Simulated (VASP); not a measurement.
# BaTiO3 (R3m) in VASP: a series of runs

The runs below take BaTiO3 through single point, with LDA.

Program: VASP 6.6.1. These are calculated values, not measurements. Logs are shortened: lines on timing, memory, paths and dates and some standing lists are left out, and cuts for length are marked.

## Step 1: The cell of the first run

Symmetry: R3m, No. 160, trigonal system. Conventional cell: a = 5.676 Å, b = 5.676 Å, c = 6.998 Å, α = 90.00°, β = 90.00°, γ = 120.00°. Within 3.6 Å of Ba (site symmetry 3m) lie 12 O at 2.76 to 2.95 Å and 8 Ti at 3.41 to 3.59 Å. Within 2.5 Å of Ti (site symmetry 3m) lie 6 O at 1.86 to 2.18 Å. O (site symmetry m) has 2 Ti at 1.86 to 2.18 Å within 2.5 Å.

## Step 2: Single point, LDA (13.02 Å³/atom)

The input, INCAR:

```
SYSTEM = BaTiO3
PREC = Accurate ; ENCUT = 600
EDIFF = 1E-6 ; ISMEAR = 0
SIGMA = 0.02 ; LREAL = .False.
LASPH = .True. ; NELM = 120
ALGO = Normal ; ISIF = 2
LWAVE = .False. ; LCHARG = .True.
LELF = .True. ; LVHAR = .True.
NBANDS = 28 ; GGA_COMPAT = .False.
```

The input, KPOINTS:

```
Automatic mesh
0
Gamma
  6 6 6
  0 0 0
```

The input, POSCAR:

```
BaTiO3
1.0
    2.8382245751      1.6386497224      2.3326361722
   -2.8382245751      1.6386497224      2.3326361722
    0.0000000000     -3.2772994449      2.3326361721
Ba Ti O
1 1 3
Direct
   -0.0054108083     -0.0054108083     -0.0054108083
    0.4818142147      0.4818142147      0.4818142147
    0.5108998015      0.5108998015      0.0209969906
    0.0209969906      0.5108998015      0.5108998015
    0.5108998015      0.0209969906      0.5108998015
```

Potentials or basis: VASP PAW LDA potentials, release 64 (Ba_sv, Ti_sv, O).

The run is started by

```console
> cat potpaw_LDA.64/Ba_sv/POTCAR potpaw_LDA.64/Ti_sv/POTCAR potpaw_LDA.64/O/POTCAR > POTCAR
> mpirun -np 1 vasp_std > vasp.out
```

OUTCAR:

```text
SYSTEM = BaTiO3
   PREC = Accurate
   ENCUT = 600
   EDIFF = 1E-6
   ISMEAR = 0
   LREAL = .False.
   LASPH = .True.
   NELM = 120
   ISIF = 2

 ion  position               nearest neighbor table
   1  0.995  0.995  0.995-   4 2.76   5 2.76   3 2.76   5 2.84   4 2.84   4 2.84   5 2.84   3 2.84
                             3 2.84   4 2.95   5 2.95   3 2.95   2 3.41   2 3.45   2 3.45   2 3.45
   2  0.482  0.482  0.482-   3 1.86   4 1.86   5 1.86   3 2.18   4 2.18   5 2.18   1 3.41   1 3.45
                             1 3.45   1 3.45   1 3.51   1 3.51   1 3.51   1 3.59
   3  0.511  0.511  0.021-   2 1.86   2 2.18   1 2.76   1 2.84   1 2.84   1 2.95
   4  0.021  0.511  0.511-   2 1.86   2 2.18   1 2.76   1 2.84   1 2.84   1 2.95
   5  0.511  0.021  0.511-   2 1.86   2 2.18   1 2.76   1 2.84   1 2.84   1 2.95

  LATTYP: Found a trigonal (rhomboedric) cell.
 ALAT       =     4.0226711478
 COS(alpha) =     0.0043780866

  Lattice vectors:

 A1 = (   2.8382245751,   1.6386497224,   2.3326361722)
 A2 = (  -2.8382245751,   1.6386497224,   2.3326361722)
 A3 = (   0.0000000000,  -3.2772994449,   2.3326361721)

Analysis of symmetry for initial positions (statically):
=====================================================================
 Subroutine PRICEL returns:
 Original cell was already a primitive cell.

 Routine SETGRP: Setting up the symmetry group for a
 trigonal (rhombohedral) supercell.

 Subroutine GETGRP returns: Found  6 space group operations
 (whereof  6 operations were pure point group operations)
 out of a pool of 12 trial point group operations.

The static configuration has the point symmetry C_3v.

Analysis of symmetry for dynamics (positions and initial velocities):
=====================================================================
 Subroutine PRICEL returns:
 Original cell was already a primitive cell.

 Routine SETGRP: Setting up the symmetry group for a
 trigonal (rhombohedral) supercell.

 Subroutine GETGRP returns: Found  6 space group operations
 (whereof  6 operations were pure point group operations)
 out of a pool of 12 trial point group operations.

The dynamic configuration has the point symmetry C_3v.

 Subroutine INISYM returns: Found  6 space group operations
 (whereof  6 operations are pure point group operations),
 and found     1 'primitive' translations

----------------------------------------------------------------------------------------

                                     Primitive cell

  volume of cell :      65.0925

  direct lattice vectors                    reciprocal lattice vectors
     2.838224575  1.638649722  2.332636172     0.176166468  0.101709758  0.142899839
    -2.838224575  1.638649722  2.332636172    -0.176166468  0.101709758  0.142899839
     0.000000000 -3.277299445  2.332636172     0.000000000 -0.203419516  0.142899839

  length of vectors
     4.022671148  4.022671148  4.022671148     0.248595783  0.248595783  0.248595783

  position of ions in fractional coordinates (direct lattice)
     0.994589192  0.994589192  0.994589192
     0.481814215  0.481814215  0.481814215
     0.510899802  0.510899802  0.020996991
     0.020996991  0.510899802  0.510899802
     0.510899802  0.020996991  0.510899802

  ion indices of the primitive-cell ions
   primitive index   ion index
                 1           1
                 2           2
                 3           3
                 4           4
                 5           5

----------------------------------------------------------------------------------------

 KPOINTS: Automatic mesh

Automatic generation of k-mesh.
 Grid dimensions read from file:
 generate k-points for:    6    6    6

 Generating k-lattice:

  Cartesian coordinates                     Fractional coordinates (reciprocal lattice)
     0.029361078  0.016951626  0.023816640     0.166666667  0.000000000 -0.000000000
    -0.029361078  0.016951626  0.023816640     0.000000000  0.166666667 -0.000000000
     0.000000000 -0.033903253  0.023816640    -0.000000000 -0.000000000  0.166666667

  Length of vectors
     0.041432631  0.041432631  0.041432631

  Shift w.r.t. Gamma in fractional coordinates (k-lattice)
     0.000000000  0.000000000  0.000000000

 Subroutine IBZKPT returns following result:
 ===========================================

 Found     32 irreducible k-points:

 Following reciprocal coordinates:
            Coordinates               Weight
  0.000000  0.000000  0.000000      1.000000
  0.166667  0.000000 -0.000000      6.000000
  0.333333  0.000000 -0.000000      6.000000
  0.500000  0.000000 -0.000000      3.000000
  0.166667  0.166667 -0.000000      6.000000
  0.333333  0.166667 -0.000000     12.000000
[... 16 lines left out ...]
  0.500000  0.500000  0.166667      6.000000
 -0.333333  0.500000  0.166667     12.000000
 [... further k-points ...]
   k-points           NKPTS =     32   k-points in BZ     NKDIM =     32   number of bands    NBANDS=     28
   number of dos      NEDOS =    301   number of ions     NIONS =      5
   total plane-waves  NPLWV =  32768
   dimension x,y,z NGX =    32 NGY =   32 NGZ =   32
   dimension x,y,z NGXF=    64 NGYF=   64 NGZF=   64
   ions per type =               1   1   3
   NGX,Y,Z   is equivalent  to a cutoff of  13.22, 13.22, 13.22 a.u.
   NGXF,Y,Z  is equivalent  to a cutoff of  26.45, 26.45, 26.45 a.u.
 SYSTEM =  BaTiO3
   PREC   = accura    normal or accurate (medium, high low for compatibility)
   ISTART =      0    job   : 0-new  1-cont  2-samecut
   ICHARG =      2    charge: 1-file 2-atom 10-const
   ISPIN  =      1    spin polarized calculation?
   LNONCOLLINEAR =      F non collinear calculations
   LSORBIT =      F    spin-orbit coupling
   LASPH  =      T    aspherical Exc in radial PAW
   ENCUT  =  600.0 eV  44.10 Ry    6.64 a.u.   8.03  8.03  8.03*2*pi/ulx,y,z
   NELM   =    120;   NELMIN=  2; NELMDL= -5     # of ELM steps
   EDIFF  = 0.1E-05   stopping-criterion for ELM
   LREAL  =      F    real-space projection
   EDIFFG = 0.1E-04   stopping-criterion for IOM
   NSW    =      0    number of steps for IOM
   IBRION =     -1    ionic relax: 0-MD 1-quasi-New 2-CG
   NFREE  =      0    steps in history (QN), initial steepest desc. (CG)
   ISIF   =      2    stress and relaxation
   ISYM   =      2    0-nonsym 1-usesym 2-fastsym
   POTIM  = 0.5000    time-step for ionic-motion
   TEBEG  =    0.0;   TEEND  =   0.0 temperature during run
   PSTRESS=    0.0 pullay stress
   NELECT =      40.0000    total number of electrons
   NUPDOWN=      -1.0000    fix difference up-down
   EMIN   =  10.00;   EMAX   =-10.00  energy-range for DOS
   EFERMI =   0.00;   METHOD = LEGACY
   ISMEAR =     0;   SIGMA  =   0.02  broadening in eV -4-tet -1-fermi 0-gaus
   EFERMI_NEDOS =   21; number of points for ismear=-14 and -15
   IALGO  =     38    algorithm
   IMIX   =      4    mixing-type and parameters
     AMIX     =   0.40;   BMIX     =  1.00
     AMIX_MAG =   1.60;   BMIX_MAG =  1.00
  volume/ion in A,a.u.               =      13.02        87.85
  Fermi-wavevector in a.u.,A,eV,Ry     =   1.391824  2.630167 26.356868  1.937175
  Thomas-Fermi vector in A             =   2.515626
   LORBIT       =      0    0 simple, 1 ext, 2 COOP (PROOUT), +10 PAW based schemes
   GGA     = CA    functional components
   LHFCALC =     F    Hartree Fock is set to
   AEXX    =    0.0000 exact exchange contribution
   IVDW    =     0    specifies the selected vdW correction
   LEPSILON=     F    determine dielectric tensor
   LRPA    =     F    only Hartree local field effects (RPA)
 non-spin polarized calculation
 Gauss-broadening in eV      SIGMA  =   0.02
  energy-cutoff  :      600.00
  volume of cell :       65.09
 maximum number of plane-waves:      2200
   NGX = 17   NGY = 17   NGZ = 17

 number of electron      40.0000000 magnetization

 Free energy of the ion-electron system (eV)
  ---------------------------------------------------
  ext. energy  EPLUGINS =         0.00000000
  ---------------------------------------------------
  free energy    TOTEN  =       -44.12114474 eV

  energy without entropy =      -44.12114474  energy(sigma->0) =      -44.12114474

 E-fermi :   3.4447     XC(G=0): -11.6382

 val. band max:        3.3242228270   @ k =   0.5000   0.5000   0.5000
 cond. band min:       5.8171215233   @ k =   0.0000   0.0000   0.0000
 fundamental gap:      2.4928986963
 Fermi energy:         3.4447328261

 k-point     1 :       0.0000    0.0000    0.0000
  band No.  band energies     occupation
      1     -52.1605      2.00000
      2     -28.8313      2.00000
      3     -28.8313      2.00000
      4     -28.8185      2.00000
      5     -21.3399      2.00000
      6     -13.1361      2.00000
[... 20 lines left out ...]
     27       8.2587      0.00000
     28      10.3417      0.00000

 k-point     2 :       0.1667    0.0000   -0.0000
  band No.  band energies     occupation
      1     -52.1603      2.00000
      2     -28.8419      2.00000
      3     -28.8308      2.00000
      4     -28.8204      2.00000
      5     -21.3120      2.00000
      6     -13.1581      2.00000
[... 20 lines left out ...]
     27       8.7783      0.00000
     28      10.9929      0.00000

 k-point     3 :       0.3333    0.0000   -0.0000
  band No.  band energies     occupation
      1     -52.1598      2.00000
      2     -28.8666      2.00000
      3     -28.8297      2.00000
      4     -28.8204      2.00000
      5     -21.2551      2.00000
      6     -13.2823      2.00000
[... 20 lines left out ...]
     27       9.9972      0.00000
     28      11.5850      0.00000

 k-point     4 :       0.5000    0.0000   -0.0000
  band No.  band energies     occupation
      1     -52.1595      2.00000
      2     -28.8792      2.00000
      3     -28.8292      2.00000
      4     -28.8200      2.00000
      5     -21.2260      2.00000
      6     -13.3660      2.00000
[... 578 lines left out ...]
     27      10.6838      0.00000
     28      11.6435      0.00000

 k-point    23 :       0.5000    0.5000    0.1667
  band No.  band energies     occupation
      1     -52.1582      2.00000
      2     -28.8786      2.00000
      3     -28.8709      2.00000
      4     -28.8342      2.00000
      5     -21.1369      2.00000
      6     -12.6401      2.00000
[... 20 lines left out ...]
     27      11.7217      0.00000
     28      12.0886      0.00000

 k-point    24 :      -0.3333    0.5000    0.1667
  band No.  band energies     occupation
      1     -52.1585      2.00000
      2     -28.8766      2.00000
      3     -28.8618      2.00000
      4     -28.8344      2.00000
      5     -21.1548      2.00000
      6     -12.8257      2.00000
[... 20 lines left out ...]
     27      11.3673      0.00000
     28      11.8725      0.00000

 [... further k-points ...]

------------------------ aborting loop because EDIFF is reached ----------------------------------------

  FORCE on cell =-STRESS in cart. coord.  units (eV):
  Direction    XX          YY          ZZ          XY          YZ          ZX
  --------------------------------------------------------------------------------------
  -------------------------------------------------------------------------------------
  Total       -1.9892030     -1.9892030     -2.0437369      0.0000000     -0.0000000      0.0000000
  in kB      -48.9619310    -48.9619310    -50.3042216      0.0000000     -0.0000000      0.0000000
  external PRESSURE =     -49.4093612 kB  Pullay stress =       0.0000000 kB

 VOLUME and BASIS-vectors are now :
 -----------------------------------------------------------------------------
  energy-cutoff  :      600.00
  volume of cell :       65.09
      direct lattice vectors                 reciprocal lattice vectors
     2.838224575  1.638649722  2.332636172     0.176166468  0.101709758  0.142899839
    -2.838224575  1.638649722  2.332636172    -0.176166468  0.101709758  0.142899839
     0.000000000 -3.277299445  2.332636172     0.000000000 -0.203419516  0.142899839

 POSITION                                       TOTAL-FORCE (eV/Angst)
 -----------------------------------------------------------------------------------
      0.00000     -0.00000      6.96004        -0.000000     -0.000000      0.051937
      0.00000     -0.00000      3.37169        -0.000000     -0.000000      0.137592
      0.00000      1.60556      2.43247        -0.000000      0.059041     -0.063176
     -1.39045     -0.80278      2.43247        -0.051131     -0.029520     -0.063176
      1.39045     -0.80278      2.43247         0.051131     -0.029520     -0.063176
 -----------------------------------------------------------------------------------
    total drift:                               -0.000000      0.000000     -0.000521

  FREE ENERGIE OF THE ION-ELECTRON SYSTEM (eV)
  ---------------------------------------------------
  free  energy   TOTEN  =       -44.1211447446 eV

  energy  without entropy=      -44.1211447446  energy(sigma->0) =      -44.12114474
```

It took 33 s on 1 thread of Intel Xeon 8481C, shared host; peak memory 0.2 GiB.

What came out:

* Free energy: -44.1211 eV
* Pressure: -4.9 GPa
* Largest force: 0.138 eV/Å
* Band gap on the k mesh: 2.49 eV (least direct gap 2.98 eV)

Forces in eV/Å, atoms in the order of the input:
```
Ba   0.000  0.000  0.052
Ti   0.000  0.000  0.138
O    0.000  0.059 -0.063
O   -0.051 -0.030 -0.063
O    0.051 -0.030 -0.063
```

Caveat: the cell stands under tension; spin-orbit coupling is left out, which moves the levels of the heavy elements.

## Step 3: Single point, LDA

This run uses another cell than the first one, of 12.84 Å³/atom.

The input, INCAR:

```
PREC = Accurate
ENCUT = 600
EDIFF = 1E-6
ISMEAR = 0
SIGMA = 0.02
LREAL = F
LASPH = T
NELM = 120
ALGO = Normal
ISIF = 2
LWAVE = F
LCHARG = F
GGA = CA
NBANDS = 28
GGA_COMPAT = F
```

The input, KPOINTS:

```
regular mesh
0
Gamma
  6 6 6
```

The input, POSCAR:

```
BaTiO3
1.0
    2.8273666084      1.6323808724      2.3183934932
   -2.8273666084      1.6323808724      2.3183934932
    0.0000000000     -3.2647617449      2.3183934932
Ba Ti O
1 1 3
Direct
   -0.0042428329     -0.0042428329     -0.0042428329
    0.4836164855      0.4836164855      0.4836164855
    0.5103530059      0.5103530059      0.0191203357
    0.0191203357      0.5103530059      0.5103530059
    0.5103530059      0.0191203357      0.5103530059
```

Potentials or basis: VASP PAW LDA potentials, release 64 (Ba_sv, Ti_sv, O).

The run is started by

```console
> cat potpaw_LDA.64/Ba_sv/POTCAR potpaw_LDA.64/Ti_sv/POTCAR potpaw_LDA.64/O/POTCAR > POTCAR
> mpirun -np 1 vasp_std > vasp.out
```

It took 23 s on 1 thread of Intel Xeon 8481C, shared host; peak memory 0.2 GiB.

Results (log left out):

```yaml
Free_energy: -44.1469 eV
Pressure: -3.5 GPa
Largest_force: 0.128 eV/Å
Band_gap_on_the_k_mesh: 2.40 eV (least direct gap 2.83 eV)
```

Forces on the atoms (eV/Å):
```
Ba   0.000  0.000  0.047
Ti   0.000  0.000  0.128
O    0.000  0.056 -0.058
O   -0.048 -0.028 -0.058
O    0.048 -0.028 -0.058
```

Stress tensor (GPa, compression positive):
```
-3.55  0.00  0.00
 0.00 -3.55  0.00
 0.00  0.00 -3.47
```

Levels at points of the mesh, in eV from the valence-band top:
```
           k point  band 18  band 19  band 20  band 21  band 22  band 23
(0.00, 0.00, 0.00)    -0.59    -0.44    -0.44     2.40     2.40     2.57
(0.50, 0.00, 0.00)    -1.63    -1.01    -0.85     2.57     3.79     3.91
(0.50, 0.50, 0.00)    -0.89    -0.84    -0.10     3.88     3.88     4.20
(0.50, 0.50, 0.50)    -0.03    -0.03     0.00     4.32     4.50     4.50
```

Caveat: the cell stands under tension; spin-orbit coupling is left out, which moves the levels of the heavy elements. A k mesh can miss the band edges.
